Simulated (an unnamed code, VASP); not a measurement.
Two plane-wave programs on TePb

```xyz
2
Lattice="0.0000 3.1589 3.1589 3.1589 0.0000 3.1589 3.1589 3.1589 0.0000" Properties=species:S:1:pos:R:3 pbc="T T T"
Pb    0.0000    0.0000    0.0000
Te    3.1589    3.1589    3.1589
```

Change from the starting cell: strained cell.

Alike in both runs: functional LDA; k mesh 8 × 8 × 8; occupations gaussian, width 0.02 eV; no spin polarisation.

The unnamed code relaxed the structure, and its values are those at the end. VASP's run is a single point on that final structure, the one shown.

```csv
,VASP,unnamed code
version,VASP 6.6.1,unnamed code
potentials or method,"VASP PAW LDA potentials, release 64 (Pb_d, Te), cutoff 500 eV","scalar-relativistic, plane waves, PAW"
valence electrons in the cell,20,30
```

The unnamed code gave:

* gap on the k mesh at the Fermi level (eV): 0.51
* least direct gap on the mesh (eV): 0.51
* pressure (GPa): 1.6

Question: What did VASP give for the same quantities?

Answer: gap on the k mesh at the Fermi level (eV): 0.48; least direct gap on the mesh (eV): 0.48; pressure (GPa): 1.6.

LDA's correlation is that of Perdew and Zunger in VASP and of Perdew and Wang (1992) in the unnamed code. VASP's potentials hold 20 valence electrons a cell and the unnamed code's 30, so a difference there can come from the potentials and not from the codes. The unnamed code's warnings: stress scf threshold loose.

Neither program's run includes spin-orbit coupling.

How long it took:

|  | unnamed code | VASP |
| --- | --- | --- |
| wall time | 0.8 s | not given |
| run on | 4 threads | 1 core |
| processor | Intel Xeon Platinum 8559C (Emerald Rapids) | Intel Xeon 6975P-C |
| launch command | `dft run input.yaml --threads 4 --pin off --max-ram 10240MiB --backend cpu --events-out ev --progress --plain --runs-dir out` | `mpirun -np 1 vasp_std > vasp.out` |

Each time is that of a single run on a shared host, so it is rough. The unnamed code's time covers its whole relaxation. The unnamed code was a development build. These times show the scale of the cost.
